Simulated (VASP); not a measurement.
# In (Im-3m) in VASP: single point with HSE06

Aim: the single point of In with HSE06.

All numbers are computed with VASP 6.6.1; they aren't measurements. Logs are shortened: lines on timing, memory, paths and dates and some standing lists are left out, and cuts for length are marked.

## 1. The cell of the first run

Symmetry: Im-3m, No. 229, cubic system. The conventional cell has a = 3.813 Å, b = 3.813 Å, c = 3.813 Å, α = 90.00°, β = 90.00°, γ = 90.00°. Within 4.3 Å of In (site symmetry m-3m) lie 14 In at 3.30 to 3.81 Å.

This isn't the form of In at room conditions, which is tetragonal.

## 2. Single point, HSE06 (27.71 Å³/atom)

The input, POSCAR:

```
In
1.0
   -1.9062914181      1.9062914181      1.9062914181
    1.9062914181     -1.9062914181      1.9062914181
    1.9062914181      1.9062914181     -1.9062914181
In
1
Direct
    0.0000000000      0.0000000000      0.0000000000
```

The input, INCAR.step1:

```
  ALGO = Normal
  EDIFF = 1E-5
  ENCUT = 520
  GGA = PE
  ISIF = 2
  ISMEAR = 0
  LASPH = True
  LCHARG = False
  LREAL = False
  LWAVE = True
  NBANDS = 12
  NELM = 80
  PREC = Accurate
  SIGMA = 0.05
```

The input, INCAR.step2:

```
  ALGO = Normal
  EDIFF = 1E-7
  ENCUT = 520
  GGA = PE
  HFSCREEN = 0.2079
  ISIF = 2
  ISMEAR = 0
  ISTART = 1
  LASPH = True
  LCHARG = False
  LHFCALC = True
  LREAL = False
  LWAVE = False
  NBANDS = 12
  NELM = 80
  PREC = Accurate
  PRECFOCK = Normal
  SIGMA = 0.05
```

The input, KPOINTS:

```
k-points
0
Gamma
  8 8 8
```

Potentials or basis: VASP PAW PBE potentials, release 64 (In_d).

Launch:

```console
cat potpaw_PBE.64/In_d/POTCAR > POTCAR
cp INCAR.step1 INCAR
mpirun -np 1 vasp_std > vasp.out
cp INCAR.step2 INCAR
mpirun -np 1 vasp_std > vasp.out
```

OUTCAR:

```text
EDIFF = 1E-7
   ENCUT = 520
   GGA = PE
   HFSCREEN = 0.2079
   ISIF = 2
   ISMEAR = 0
   ISTART = 1
   LASPH = True
   LHFCALC = True
   LREAL = False
   NELM = 80
   PREC = Accurate
   PRECFOCK = Normal

 ion  position               nearest neighbor table
   1  0.000  0.000  0.000-

  LATTYP: Found a body centered cubic cell.
 ALAT       =     3.8125828362

  Lattice vectors:

 A1 = (  -1.9062914181,   1.9062914181,   1.9062914181)
 A2 = (   1.9062914181,  -1.9062914181,   1.9062914181)
 A3 = (   1.9062914181,   1.9062914181,  -1.9062914181)

Analysis of symmetry for initial positions (statically):
=====================================================================
 Subroutine PRICEL returns:
 Original cell was already a primitive cell.

 Routine SETGRP: Setting up the symmetry group for a
 body centered cubic supercell.

 Subroutine GETGRP returns: Found 48 space group operations
 (whereof 48 operations were pure point group operations)
 out of a pool of 48 trial point group operations.

The static configuration has the point symmetry O_h .

Analysis of symmetry for dynamics (positions and initial velocities):
=====================================================================
 Subroutine PRICEL returns:
 Original cell was already a primitive cell.

 Routine SETGRP: Setting up the symmetry group for a
 body centered cubic supercell.

 Subroutine GETGRP returns: Found 48 space group operations
 (whereof 48 operations were pure point group operations)
 out of a pool of 48 trial point group operations.

The dynamic configuration has the point symmetry O_h .

 Subroutine INISYM returns: Found 48 space group operations
 (whereof 48 operations are pure point group operations),
 and found     1 'primitive' translations

----------------------------------------------------------------------------------------

                                     Primitive cell

  volume of cell :      27.7094

  direct lattice vectors                    reciprocal lattice vectors
    -1.906291418  1.906291418  1.906291418     0.000000000  0.262289383  0.262289383
     1.906291418 -1.906291418  1.906291418     0.262289383  0.000000000  0.262289383
     1.906291418  1.906291418 -1.906291418     0.262289383  0.262289383  0.000000000
[... 89 lines left out ...]
   ISYM   =      3    0-nonsym 1-usesym 2-fastsym
   POTIM  = 0.5000    time-step for ionic-motion
   TEBEG  =    0.0;   TEEND  =   0.0 temperature during run
   PSTRESS=    0.0 pullay stress
   NELECT =      13.0000    total number of electrons
   NUPDOWN=      -1.0000    fix difference up-down
   EMIN   =  10.00;   EMAX   =-10.00  energy-range for DOS
   EFERMI =   0.00;   METHOD = LEGACY
   ISMEAR =     0;   SIGMA  =   0.05  broadening in eV -4-tet -1-fermi 0-gaus
   EFERMI_NEDOS =   21; number of points for ismear=-14 and -15
   IALGO  =     38    algorithm
   IMIX   =      1    mixing-type and parameters
     AMIX     =   0.40;   BMIX     =  1.00
     AMIX_MAG =   1.60;   BMIX_MAG =  1.00
  volume/ion in A,a.u.               =      27.71       186.99
  Fermi-wavevector in a.u.,A,eV,Ry     =   1.272077  2.403877 22.016666  1.618179
  Thomas-Fermi vector in A             =   2.404975
   LORBIT       =      0    0 simple, 1 ext, 2 COOP (PROOUT), +10 PAW based schemes
   GGA     = PE    functional components
   LHFCALC =     T    Hartree Fock is set to
   PRECFOCK=normal    Normal, Fast or Accurate (Low or Medium for compatibility)
   ENCUT4O =  -1.0   cutoff for four orbital integrals eV
   NKREDX  =     1    reduce k-point grid by
   NKREDY  =     1    reduce k-point grid by
   NKREDZ  =     1    reduce k-point grid by
   AEXX    =    0.2500 exact exchange contribution
   HFSCREEN=    0.2079 screening length (either q_TF or 0.3 A-1)
   HFSCREENC=   0.2079 screening length for correlation (either q_TF or 0.3 A-1)
   ENCUTFOCK=  -1.0 apply spherical cutoff to Coloumb kernel
   IVDW    =     0    specifies the selected vdW correction
   LEPSILON=     F    determine dielectric tensor
   LRPA    =     F    only Hartree local field effects (RPA)
 non-spin polarized calculation
 Gauss-broadening in eV      SIGMA  =   0.05
  energy-cutoff  :      520.00
  volume of cell :       27.71
 maximum number of plane-waves:       767
 NGX is ok and might be reduce to    28

 number of electron      13.0000003 magnetization

 Free energy of the ion-electron system (eV)
  ---------------------------------------------------
  ext. energy  EPLUGINS =         0.00000000
  ---------------------------------------------------
  free energy    TOTEN  =        -2.84656340 eV

  energy without entropy =       -2.84396408  energy(sigma->0) =       -2.84526374

 E-fermi :   7.0097     XC(G=0):  -8.2796

 val. band max:        6.9707688156   @ k =   0.5000   0.5000   0.3750
 cond. band min:       7.0150717337   @ k =  -0.3750   0.3750   0.1250
 fundamental gap:      0.0443029181
 Fermi energy:         7.0096953821

 k-point     1 :       0.0000    0.0000    0.0000
  band No.  band energies     occupation
      1      -9.8255      2.00000
      2      -9.8255      2.00000
      3      -9.8255      2.00000
      4      -9.5810      2.00000
      5      -9.5810      2.00000
      6      -3.5218      2.00000
      7      18.3613      0.00000
      8      18.3613      0.00000
      9      18.3613      0.00000
     10      20.4316      0.00000
     11      20.4316      0.00000
     12      20.4316      0.00000
[... 331 lines left out ...]
 k-point    24 :      -0.3750    0.3750    0.2500
  band No.  band energies     occupation
      1      -9.8015      2.00000
      2      -9.7245      2.00000
      3      -9.6918      2.00000
      4      -9.6148      2.00000
      5      -9.5102      2.00000
      6       1.6406      2.00000
      7       8.0619      0.00000
      8      10.4730      0.00000
      9      12.0038      0.00000
     10      14.8976      0.00000
     11      20.0505      0.00000
     12      22.5149      0.00000

 [... further k-points ...]
[... 5 lines left out ...]
  --------------------------------------------------------------------------------------
  -------------------------------------------------------------------------------------
  Total       -0.1463400     -0.1463400     -0.1463400      0.0000000      0.0000000      0.0000000
  in kB       -8.4614684     -8.4614684     -8.4614684      0.0000000      0.0000000      0.0000000
  external PRESSURE =      -8.4614684 kB  Pullay stress =       0.0000000 kB

 VOLUME and BASIS-vectors are now :
 -----------------------------------------------------------------------------
  energy-cutoff  :      520.00
  volume of cell :       27.71
      direct lattice vectors                 reciprocal lattice vectors
    -1.906291418  1.906291418  1.906291418     0.000000000  0.262289383  0.262289383
     1.906291418 -1.906291418  1.906291418     0.262289383  0.000000000  0.262289383
     1.906291418  1.906291418 -1.906291418     0.262289383  0.262289383  0.000000000

 POSITION                                       TOTAL-FORCE (eV/Angst)
 -----------------------------------------------------------------------------------
      0.00000      0.00000      0.00000        -0.000000      0.000000     -0.000000
 -----------------------------------------------------------------------------------
    total drift:                               -0.000000      0.000000      0.000000

  FREE ENERGIE OF THE ION-ELECTRON SYSTEM (eV)
  ---------------------------------------------------
  free  energy   TOTEN  =        -2.8465633975 eV

  energy  without entropy=       -2.8439640826  energy(sigma->0) =       -2.84526374
```

OUTCAR.step1:

```text
EDIFF = 1E-5
   ENCUT = 520
   GGA = PE
   ISIF = 2
   ISMEAR = 0
[... 577 lines left out ...]

 POSITION                                       TOTAL-FORCE (eV/Angst)
 -----------------------------------------------------------------------------------
      0.00000      0.00000      0.00000        -0.000000     -0.000000     -0.000000
 -----------------------------------------------------------------------------------
    total drift:                               -0.000000      0.000000      0.000000

  FREE ENERGIE OF THE ION-ELECTRON SYSTEM (eV)
  ---------------------------------------------------
  free  energy   TOTEN  =        -2.5169759384 eV

  energy  without entropy=       -2.5143854376  energy(sigma->0) =       -2.51568069
```

OSZICAR.step1:

```text
N       E                     dE             d eps       ncg     rms          rms(c)
DAV:   1     0.795461716659E+02    0.79546E+02   -0.62992E+03   704   0.138E+03
DAV:   2     0.141495938736E+01   -0.78131E+02   -0.76529E+02   724   0.294E+02
DAV:   3    -0.243655287018E+01   -0.38515E+01   -0.38414E+01   828   0.653E+01
DAV:   4    -0.253776162790E+01   -0.10121E+00   -0.10118E+00   916   0.104E+01
DAV:   5    -0.254078935404E+01   -0.30277E-02   -0.30276E-02   932   0.155E+00    0.202E+00
DAV:   6    -0.252098018758E+01    0.19809E-01   -0.32073E-02   844   0.356E+00    0.100E+00
DAV:   7    -0.251719731904E+01    0.37829E-02   -0.99544E-03   904   0.180E+00    0.230E-01
DAV:   8    -0.251696841256E+01    0.22891E-03   -0.73850E-04   872   0.448E-01    0.294E-02
DAV:   9    -0.251697593839E+01   -0.75258E-05   -0.95406E-06   580   0.440E-02
   1 F= -.25169759E+01 E0= -.25156807E+01  d E =-.259050E-02
```

It took 2 h on 1 thread of Oxide Virtual Turin-like, shared host; peak memory 0.25 GiB.

What came out:

```
Free energy            : -2.8466 eV
Pressure               : -0.8 GPa
Band gap on the k mesh : zero (an odd number of electrons rules out a gap without spin polarisation)
```

Levels at points of the mesh, in eV from the Fermi level:
```
           k point  band 4  band 5  band 6  band 7  band 8  band 9
(0.00, 0.00, 0.00)  -16.59  -16.59  -10.53   11.35   11.35   11.35
(0.50, 0.00, 0.00)  -16.60  -16.44   -4.52   -3.52    6.16    7.64
(0.50, 0.50, 0.50)  -16.47  -16.47    0.79    1.27    1.27    1.27
```

Caveat: the PAW data sets were made with another functional, which shifts forces and pressure a little; spin-orbit coupling is left out, which moves the levels of the heavy elements.

The gap in the log of VASP goes by the Fermi energy; the results here count the filled bands.